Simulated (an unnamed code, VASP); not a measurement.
# SiSe4 in VASP and in the unnamed code

```xyz
5
Lattice="3.9483 -4.1460 0.0000 3.9483 4.1460 0.0000 0.0000 0.0000 3.5454" Properties=species:S:1:pos:R:3 pbc="T T T"
Si    0.0000    0.0000    0.0000
Se    3.9483   -2.5755    1.7727
Se    3.9483    2.5755    1.7727
Se    2.2521    0.0000    0.0000
Se    5.6445    0.0000    0.0000
```

Change from the starting cell: species swapped into the OsCl4 type (Cmmm, No. 65).

Alike in both runs: task relaxation of cell and atoms; functional PBE; k mesh 4 × 4 × 6; occupations gaussian, width 0.1 eV; no spin polarisation.

|  | VASP | unnamed code |
| --- | --- | --- |
| version | VASP 6.6.1 | unnamed code |
| potentials or method | VASP PAW PBE potentials, release 64 (Si, Se) | scalar-relativistic, plane waves, PAW |
| plane-wave cutoff (eV) | 600 | 420 |
| valence electrons in the cell | 28 | 68 |

|  | VASP | unnamed code | unnamed code less VASP |
| --- | --- | --- | --- |
| gap on the k mesh at the Fermi level, each at its own relaxed structure (eV) | none | none | - |
| relaxed volume (Å³/atom) | 23.05 | 21.47 | -1.577 |
| relaxed length of the cell vector where the two differ most in proportion (Å) | 3.183 | 3.431 | +0.2477 |

A gap of «none» marks a metal or a gap that the smearing closes. One of these differences is far larger than is usual between the two programs; its cause wasn't traced. VASP's potentials hold 28 valence electrons a cell and the unnamed code's 68, so a difference there can come from the potentials and not from the codes.

Time and hardware:

- unnamed code: 42 s of wall time on 1 thread of an Intel Xeon at 2.7 GHz, started by `dft run input.yaml --threads 1 --pin off --max-ram 2560MiB --backend cpu --events-out ev --progress --plain --runs-dir out`.

Each time is that of a single run on a shared host, so it is rough. The unnamed code's time covers its whole relaxation, of 6 steps. The unnamed code was a development build.
